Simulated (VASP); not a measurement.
# C (P1) in VASP: single point with r2SCAN

Aim: the single point of C with r2SCAN.

All numbers are computed with VASP 6.6.1; they aren't measurements. Logs are shortened: lines on timing, memory, paths and dates and some standing lists are left out, and cuts for length are marked.

## Step 1: The cell of the first run

The typed cell holds 12 atoms: a = 2.539 Å, b = 2.420 Å, c = 12.822 Å, α = 92.08°, β = 92.39°, γ = 118.82°.

## Step 2: Single point, r2SCAN (atoms moved at random and the cell strained at random)

Input file POSCAR:

```
C
1.0
    2.5382439593      0.0596304689     -0.0527307410
   -1.2174804787      2.0912440095     -0.0456779159
   -0.2600823837     -0.4103079643     12.8132737975
C
12
Direct
    0.0904054801      0.1478914715      0.1790401502
    0.2701187457      0.4357679128      0.6766779048
   -0.0977374290     -0.2423574919      0.3149719031
    0.1724364344      0.2618325364      0.8098831578
    0.0677010412      0.5994419268      0.5645758987
    0.8593801272      0.2879393004     -0.0053582281
    0.4380341216      0.7604006965      0.9643744949
    0.5817954320      0.1068009226      0.4478083039
    0.5031411650      0.9190123543      0.6765245347
    0.5589167093      0.0475401060      0.1381038267
   -0.0482830140      0.3773225350      0.8764062663
    0.6040911864      0.2984077297      0.3569917868
```

Input file INCAR.step1:

```
SYSTEM = C
ALGO = Normal
EDIFF = 1E-4
ENCUT = 520
GGA = PE
ISMEAR = 0
LASPH = .TRUE.
LCHARG = .FALSE.
LREAL = .FALSE.
LWAVE = .TRUE.
NBANDS = 36
NELM = 100
PREC = Accurate
SIGMA = 0.05
```

Input file INCAR.step2:

```
SYSTEM = C
ALGO = Normal
EDIFF = 1E-6
ENCUT = 520
ISIF = 2
ISMEAR = 0
ISTART = 1
LASPH = .TRUE.
LCHARG = .FALSE.
LMIXTAU = .TRUE.
LREAL = .FALSE.
LWAVE = .FALSE.
METAGGA = R2SCAN
NBANDS = 36
NELM = 100
PREC = Accurate
SIGMA = 0.05
```

Input file KPOINTS:

```
k-points
0
G
  12 12 2
  0 0 0
```

Potentials or basis: VASP PAW PBE potentials, release 64 (C).

Started as:

```sh
$ cat potpaw_PBE.64/C/POTCAR > POTCAR
$ cp INCAR.step1 INCAR
$ mpirun -np 1 vasp_std > vasp.out
$ cp INCAR.step2 INCAR
$ mpirun -np 1 vasp_std > vasp.out
```

OUTCAR:

```text
SYSTEM = C
   EDIFF = 1E-6
   ENCUT = 520
   ISIF = 2
   ISMEAR = 0
   ISTART = 1
   LASPH = .TRUE.
   LREAL = .FALSE.
   METAGGA = R2SCAN
   NELM = 100
   PREC = Accurate

 ion  position               nearest neighbor table
   1  0.090  0.148  0.179-  10 1.33  10 1.44   3 1.98  10 2.02
   2  0.270  0.436  0.677-   9 1.03   9 1.62   5 1.63   9 1.73   4 1.77
   3  0.902  0.758  0.315-  12 1.17  12 1.67  12 1.87   1 1.98
   4  0.172  0.262  0.810-  11 1.14   2 1.77  11 2.01
   5  0.068  0.599  0.565-   2 1.63   9 1.69   8 1.87   8 2.05
   6  0.859  0.288  0.995-   7 1.24   7 1.44  11 1.55   7 1.94  10 2.02
   7  0.438  0.760  0.964-   6 1.24   6 1.44  11 1.54  11 1.89   6 1.94
   8  0.582  0.107  0.448-  12 1.26   5 1.87   5 2.05
   9  0.503  0.919  0.677-   2 1.03   2 1.62   5 1.69   2 1.73
  10  0.559  0.048  0.138-   1 1.33   1 1.44   1 2.02   6 2.02
  11  0.952  0.377  0.876-   4 1.14   7 1.54   6 1.55   7 1.89   4 2.01
  12  0.604  0.298  0.357-   3 1.17   8 1.26   3 1.67   3 1.87

 -----------------------------------------------------------------------------
|                                                                             |
|           W    W    AA    RRRRR   N    N  II  N    N   GGGG   !!!           |
|           W    W   A  A   R    R  NN   N  II  NN   N  G    G  !!!           |
|           W    W  A    A  R    R  N N  N  II  N N  N  G       !!!           |
|           W WW W  AAAAAA  RRRRR   N  N N  II  N  N N  G  GGG   !            |
|           WW  WW  A    A  R   R   N   NN  II  N   NN  G    G                |
|           W    W  A    A  R    R  N    N  II  N    N   GGGG   !!!           |
|                                                                             |
|     The distance between some ions is very small. Please check the          |
|     nearest-neighbor list in the OUTCAR file.                               |
|     I HOPE YOU KNOW WHAT YOU ARE DOING!                                     |
|                                                                             |
 -----------------------------------------------------------------------------

  LATTYP: Found a triclinic cell.
 ALAT       =     2.4202575680
 B/A-ratio  =     1.0436648445
 C/A-ratio  =     5.3557366869
 COS(alpha) =     0.0124467369
 COS(beta)  =     0.1508017404
 COS(gamma) =     0.4734657116

  Lattice vectors:

 A1 = (   1.2174804787,  -2.0912440095,   0.0456779159)
 A2 = (  -1.3207634806,  -2.1508744784,   0.0984086569)
 A3 = (   1.4775628624,  -1.6809360452, -12.7675958816)

Analysis of symmetry for initial positions (statically):
=====================================================================
 Subroutine PRICEL returns:
 Original cell was already a primitive cell.

 Routine SETGRP: Setting up the symmetry group for a
 triclinic supercell.

 Subroutine GETGRP returns: Found  1 space group operations
 (whereof  1 operations were pure point group operations)
 out of a pool of  2 trial point group operations.

The static configuration has the point symmetry C_1 .

Analysis of symmetry for dynamics (positions and initial velocities):
=====================================================================
 Subroutine PRICEL returns:
 Original cell was already a primitive cell.

 Routine SETGRP: Setting up the symmetry group for a
 triclinic supercell.

 Subroutine GETGRP returns: Found  1 space group operations
 (whereof  1 operations were pure point group operations)
 out of a pool of  2 trial point group operations.

The dynamic configuration has the point symmetry C_1 .

 Subroutine INISYM returns: Found  1 space group operations
 (whereof  1 operations are pure point group operations),
 and found     1 'primitive' translations

----------------------------------------------------------------------------------------

                                     Primitive cell

  volume of cell :      68.8423

  direct lattice vectors                    reciprocal lattice vectors
     2.538243959  0.059630469 -0.052730741     0.388960434  0.226776058  0.015156921
[... 42 lines left out ...]

 Generating k-lattice:

  Cartesian coordinates                     Fractional coordinates (reciprocal lattice)
     0.032413370  0.018898005  0.001263077     0.083333333 -0.000000000 -0.000000000
    -0.000898703  0.039352609  0.001241911    -0.000000000  0.083333333  0.000000000
     0.000781126  0.001308355  0.039079785     0.000000000  0.000000000  0.500000000

  Length of vectors
     0.037541397  0.039382456  0.039109482

  Shift w.r.t. Gamma in fractional coordinates (k-lattice)
     0.000000000  0.000000000  0.000000000

 Subroutine IBZKPT returns following result:
 ===========================================

 Found    148 irreducible k-points:

 Following reciprocal coordinates:
            Coordinates               Weight
  0.000000  0.000000  0.000000      1.000000
  0.083333 -0.000000  0.000000      2.000000
  0.166667  0.000000  0.000000      2.000000
  0.250000  0.000000 -0.000000      2.000000
  0.333333 -0.000000 -0.000000      2.000000
  0.416667  0.000000  0.000000      2.000000
[... 16 lines left out ...]
  0.250000  0.166667  0.000000      2.000000
  0.333333  0.166667  0.000000      2.000000
 [... further k-points ...]
   k-points           NKPTS =    148   k-points in BZ     NKDIM =    148   number of bands    NBANDS=     36
   number of dos      NEDOS =    301   number of ions     NIONS =     12
   total plane-waves  NPLWV =  34560
   dimension x,y,z NGX =    20 NGY =   18 NGZ =   96
   dimension x,y,z NGXF=    40 NGYF=   36 NGZF=  192
   ions per type =              12
   NGX,Y,Z   is equivalent  to a cutoff of  13.09, 12.36, 12.45 a.u.
   NGXF,Y,Z  is equivalent  to a cutoff of  26.19, 24.73, 24.89 a.u.
 SYSTEM =  C
   PREC   = accura    normal or accurate (medium, high low for compatibility)
   ISTART =      1    job   : 0-new  1-cont  2-samecut
   ICHARG =      0    charge: 1-file 2-atom 10-const
   ISPIN  =      1    spin polarized calculation?
   LNONCOLLINEAR =      F non collinear calculations
   LSORBIT =      F    spin-orbit coupling
   LASPH  =      T    aspherical Exc in radial PAW
   ENCUT  =  520.0 eV  38.22 Ry    6.18 a.u.   4.72  4.50 23.84*2*pi/ulx,y,z
   NELM   =    100;   NELMIN=  2; NELMDL=  0     # of ELM steps
   EDIFF  = 0.1E-05   stopping-criterion for ELM
   LREAL  =      F    real-space projection
   EDIFFG = 0.1E-04   stopping-criterion for IOM
   NSW    =      0    number of steps for IOM
   IBRION =     -1    ionic relax: 0-MD 1-quasi-New 2-CG
   NFREE  =      0    steps in history (QN), initial steepest desc. (CG)
   ISIF   =      2    stress and relaxation
   ISYM   =      2    0-nonsym 1-usesym 2-fastsym
   POTIM  = 0.5000    time-step for ionic-motion
   TEBEG  =    0.0;   TEEND  =   0.0 temperature during run
   PSTRESS=    0.0 pullay stress
   NELECT =      48.0000    total number of electrons
   NUPDOWN=      -1.0000    fix difference up-down
   EMIN   =  10.00;   EMAX   =-10.00  energy-range for DOS
   EFERMI =   0.00;   METHOD = LEGACY
   ISMEAR =     0;   SIGMA  =   0.05  broadening in eV -4-tet -1-fermi 0-gaus
   EFERMI_NEDOS =   21; number of points for ismear=-14 and -15
   IALGO  =     38    algorithm
   IMIX   =      4    mixing-type and parameters
     AMIX     =   0.40;   BMIX     =  1.00
     AMIX_MAG =   1.60;   BMIX_MAG =  1.00
  volume/ion in A,a.u.               =       5.74        38.71
  Fermi-wavevector in a.u.,A,eV,Ry     =   1.451677  2.743272 28.672466  2.107367
  Thomas-Fermi vector in A             =   2.569147
   LORBIT       =      0    0 simple, 1 ext, 2 COOP (PROOUT), +10 PAW based schemes
   METAGGA = R2SCAN    functional components
   LHFCALC =     F    Hartree Fock is set to
   AEXX    =    0.0000 exact exchange contribution
   IVDW    =     0    specifies the selected vdW correction
   LEPSILON=     F    determine dielectric tensor
   LRPA    =     F    only Hartree local field effects (RPA)
 non-spin polarized calculation
 Gauss-broadening in eV      SIGMA  =   0.05
  energy-cutoff  :      520.00
  volume of cell :       68.84
 maximum number of plane-waves:      1881
   NGX =  9   NGY =  9   NGZ = 47

 number of electron      48.0000002 magnetization

 Free energy of the ion-electron system (eV)
  ---------------------------------------------------
  ext. energy  EPLUGINS =         0.00000000
  ---------------------------------------------------
  free energy    TOTEN  =       -73.74966619 eV

  energy without entropy =      -73.74537484  energy(sigma->0) =      -73.74752052

 E-fermi :  10.2346     XC(G=0): -14.2589

 val. band max:       10.2343428701   @ k =   0.2500   0.5000   0.5000
 cond. band min:      10.2368640255   @ k =   0.0000   0.1667   0.5000
 fundamental gap:      0.0025211554
 Fermi energy:        10.2345972616

 k-point     1 :       0.0000    0.0000    0.0000
  band No.  band energies     occupation
      1     -15.2438      2.00000
      2     -14.2554      2.00000
      3     -13.4705      2.00000
      4     -11.0210      2.00000
      5      -9.4718      2.00000
      6      -6.5724      2.00000
[... 925 lines left out ...]
     35      17.8864      0.00000
     36      18.8119      0.00000

 [... further k-points ...]

------------------------ aborting loop because EDIFF is reached ----------------------------------------

  FORCE on cell =-STRESS in cart. coord.  units (eV):
  Direction    XX          YY          ZZ          XY          YZ          ZX
  --------------------------------------------------------------------------------------
  -------------------------------------------------------------------------------------
  Total       28.2576229     93.5879758     46.7711345     -5.7682044     -3.9424556    -13.8874224
  in kB      657.6437367   2178.0864661   1088.5113624   -134.2442542    -91.7533386   -323.2039847
  external PRESSURE =    1308.0805218 kB  Pullay stress =       0.0000000 kB

 VOLUME and BASIS-vectors are now :
 -----------------------------------------------------------------------------
  energy-cutoff  :      520.00
  volume of cell :       68.84
      direct lattice vectors                 reciprocal lattice vectors
     2.538243959  0.059630469 -0.052730741     0.388960434  0.226776058  0.015156921
    -1.217480479  2.091244010 -0.045677916    -0.010784437  0.472231308  0.014902938
    -0.260082384 -0.410307964 12.813273798     0.001562252  0.002616709  0.078159570

 POSITION                                       TOTAL-FORCE (eV/Angst)
 -----------------------------------------------------------------------------------
      0.00285      0.24121      2.28257         3.166087      0.508484     -0.384495
     -0.02090      0.64976      8.63631         1.022084    -47.189107      5.065263
      1.28583      1.50898      3.95364         3.115309     18.510239     -9.776980
     -0.09173      0.22554     10.35620        10.213004     -3.052414    -11.626051
     -0.70480      1.02597      7.20311         0.525130      0.141747     -6.876411
      1.57207      0.24529     12.68615        -1.072895      7.527695      1.756757
     -0.06475      1.22061     12.29896        -2.853803    -10.923965      0.994990
      1.23024      0.07430      5.70233         1.111165     -0.880473     13.192869
     -0.01774      1.67430      8.59998        -1.509602     46.346378     -4.647853
      1.32487      0.07608      1.73792        -3.284322     -1.121257      2.140291
      1.72837      0.48623     11.16221        -7.409291      6.107944      8.298158
      1.07718      0.51359      4.52875        -3.022867    -15.975270      1.863462
 -----------------------------------------------------------------------------------
    total drift:                               -0.000300     -0.000124      0.000824

  FREE ENERGIE OF THE ION-ELECTRON SYSTEM (eV)
  ---------------------------------------------------
  free  energy   TOTEN  =       -73.7496661931 eV

  energy  without entropy=      -73.7453748408  energy(sigma->0) =      -73.74752052
```

Run time: 18 min. Hardware: 1 thread of Intel Xeon Platinum 8488C (Sapphire Rapids), shared host; peak memory 0.34 GiB.

Results:

```yaml
Free_energy: -73.7497 eV
Pressure: 130.8 GPa
Largest_force: 47.471 eV/Å
Band_gap_on_the_k_mesh: zero (bands 24 and 25 overlap by 2.50 eV)
```

Forces on the atoms (eV/Å):
```
C     3.166   0.508  -0.384
C     1.022 -47.189   5.065
C     3.115  18.510  -9.777
C    10.213  -3.052 -11.626
C     0.525   0.142  -6.876
C    -1.073   7.528   1.757
C    -2.854 -10.924   0.995
C     1.111  -0.880  13.193
C    -1.510  46.346  -4.648
C    -3.284  -1.121   2.140
C    -7.409   6.108   8.298
C    -3.023 -15.975   1.863
```

Stress tensor (GPa, compression positive):
```
 65.76 -13.42 -32.32
-13.42 217.81  -9.18
-32.32  -9.18 108.85
```

Levels at points of the mesh, in eV from the Fermi level:
```
           k point  band 21  band 22  band 23  band 24  band 25  band 26  band 27  band 28
(0.00, 0.00, 0.00)     0.27     0.90     1.29     1.53     1.66     2.23     2.93     3.45
(0.50, 0.00, 0.00)    -2.55    -2.03    -1.36    -0.77    -0.21    -0.11     0.10     0.86
(0.00, 0.50, 0.00)    -4.26    -3.68    -2.77    -1.10    -0.76     0.30     0.68     1.79
(0.50, 0.50, 0.00)    -2.94    -2.50    -1.77    -1.27    -0.25    -0.14     0.75     1.05
(0.00, 0.00, 0.50)    -0.02     0.88     1.14     1.41     1.57     2.23     2.66     3.47
(0.50, 0.00, 0.50)    -2.42    -2.02    -1.45    -0.76    -0.32    -0.06     0.17     0.90
(0.00, 0.50, 0.50)    -4.69    -3.56    -2.06    -1.26    -0.93     0.04     0.64     1.78
(0.50, 0.50, 0.50)    -3.23    -2.48    -1.61    -1.14    -0.44     0.02     0.71     0.95
```

Caveat: the cell differs from its parent crystal (atoms moved at random and the cell strained at random); atoms lie so close that the PAW spheres overlap strongly, which falsifies energies and pressures; the stress differs along the axes, from 66 to 218 GPa; the PAW data sets were made with another functional, which shifts forces and pressure a little.
